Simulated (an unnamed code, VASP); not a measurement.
**Al2O3 in VASP and in the unnamed code**

```
Al O
1.0
     2.86736    0.00000    0.00000
    -1.43368    2.48321    0.00000
     0.00000    0.00000    7.30109
Al O
2 3
Direct
  0.00000 0.00000 0.19064
  0.00000 0.00000 0.80936
  0.33333 0.66667 0.28393
  0.66667 0.33333 0.00000
  0.33333 0.66667 0.71607
```

Alike in both runs: functional PBE; dispersion D3(BJ); k mesh 12 × 12 × 4; occupations gaussian, width 0.02 eV; no spin polarisation.

The unnamed code relaxed the structure, and its values are those at the end. VASP's run is a single point on that final structure, the one shown.

```csv
,VASP,unnamed code
version,VASP 6.6.1,unnamed code
potentials or method,"VASP PAW PBE potentials, release 64 (Al, O)","scalar-relativistic, plane waves, PAW"
plane-wave cutoff (eV),520,420
valence electrons in the cell,24,24
```

```tsv
	VASP	unnamed code	unnamed code less VASP
gap on the k mesh at the Fermi level (eV)	4.54	4.57	+0.023
least direct gap on the mesh (eV)	4.67	4.69	+0.021
pressure (GPa)	0.0	0.0	-0.04
rms of the force components (eV/Å)	0.017	0.000	-0.0167
```

Run times:

|  | VASP | unnamed code |
| --- | --- | --- |
| wall time | not given | 161 s |
| run on | 1 core | 1 thread |
| processor | AMD EPYC 9R45 (Zen 5) | Arm Neoverse V1 |
| launch command | `mpirun -np 1 vasp_std > vasp.out` | `dft run input.yaml --threads 1 --pin off --max-ram 2560MiB --backend cpu --events-out ev --progress --plain --runs-dir out` |

Each time is that of a single run on a host shared with other jobs, which can slow it. The unnamed code's time covers its whole relaxation, of 20 steps. The unnamed code was a development build. These times show the scale of the cost.
